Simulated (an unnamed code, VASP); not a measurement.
# HfBr: VASP beside the unnamed code

INCAR

```
  PREC = Accurate
  ENCUT = 600
  EDIFF = 1E-7
  ISMEAR = 0
  SIGMA = 0.1
  LREAL = F
  LASPH = T
  NELM = 80
  ALGO = Normal
  ISIF = 3
  LWAVE = F
  LCHARG = F
  GGA = PE
  IBRION = 2
  NSW = 100
  EDIFFG = -0.01
```

Contents of KPOINTS:

```
regular mesh
0
Gamma
  16 16 16
```

POSCAR

```
HfBr
1.0
    3.4645445402      0.0000000000      0.0000000000
    0.0000000000      3.4645445402      0.0000000000
    0.0000000000      0.0000000000      3.4645445402
Hf Br
1 1
Direct
    0.0000000000      0.0000000000      0.0000000000
    0.5000000000      0.5000000000      0.5000000000
```

Input for the unnamed code:

```yaml
crystal:
  lattice:
    - [3.4645445402, 0.0, 0.0]
    - [0.0, 3.4645445402, 0.0]
    - [0.0, 0.0, 3.4645445402]
  atoms:
    - { symbol: Hf, position: [0.0, 0.0, 0.0] }
    - { symbol: Br, position: [0.5, 0.5, 0.5] }
basis:
  ecutwfc: 420
kpoints:
  mp_grid: { grid: [16, 16, 16] }
hamiltonian:
  xc: pbe
scf:
  occupations: { method: gaussian, width: 0.1 }
output:
  forces: true
  stress: true
  eigenvalues: true
relax:
  adjacent_minimum: "off"
  f_tol: 0.01
  max_steps: 80
  cell: { stress_tol: 0.05 }
```

Change from the starting cell: species swapped into the HoPd type (Pm-3m, No. 221).

Alike in both runs: task relaxation of cell and atoms; functional PBE; k mesh 16 × 16 × 16; occupations gaussian, width 0.1 eV; no spin polarisation.

```csv
,VASP,unnamed code
version,VASP 6.6.1,unnamed code
potentials or method,"VASP PAW PBE potentials, release 64 (Hf_pv, Br)","scalar-relativistic, plane waves, PAW"
plane-wave cutoff (eV),600,420
valence electrons in the cell,17,33
```

```csv
,VASP,unnamed code,unnamed code less VASP
"gap on the k mesh at the Fermi level, each at its own relaxed structure (eV)",none,none,-
relaxed volume (Å³/atom),20.48,20.63,+0.153
relaxed length of the cell vector where the two differ most in proportion (Å),3.447,3.456,+0.0085
```

A gap of «none» marks a metal or a gap that the smearing closes. VASP's potentials hold 17 valence electrons a cell and the unnamed code's 33, so a difference there can come from the potentials and not from the codes.

Neither program's run includes spin-orbit coupling.

Run times:

|  | VASP | unnamed code |
| --- | --- | --- |
| wall time | not given | 28 s |
| run on | 1 core | 1 thread |
| processor | Intel Xeon Platinum 8259CL (Skylake/Cascade Lake) | Arm Neoverse V2 |
| launch command | `mpirun -np 1 vasp_std > vasp.out` | `dft run input.yaml --threads 1 --pin off --max-ram 2560MiB --backend cpu --events-out ev --progress --plain --runs-dir out` |

Each time is that of a single run on a shared host, so it is rough. The unnamed code's time covers its whole relaxation, of 4 steps. The unnamed code was a development build.
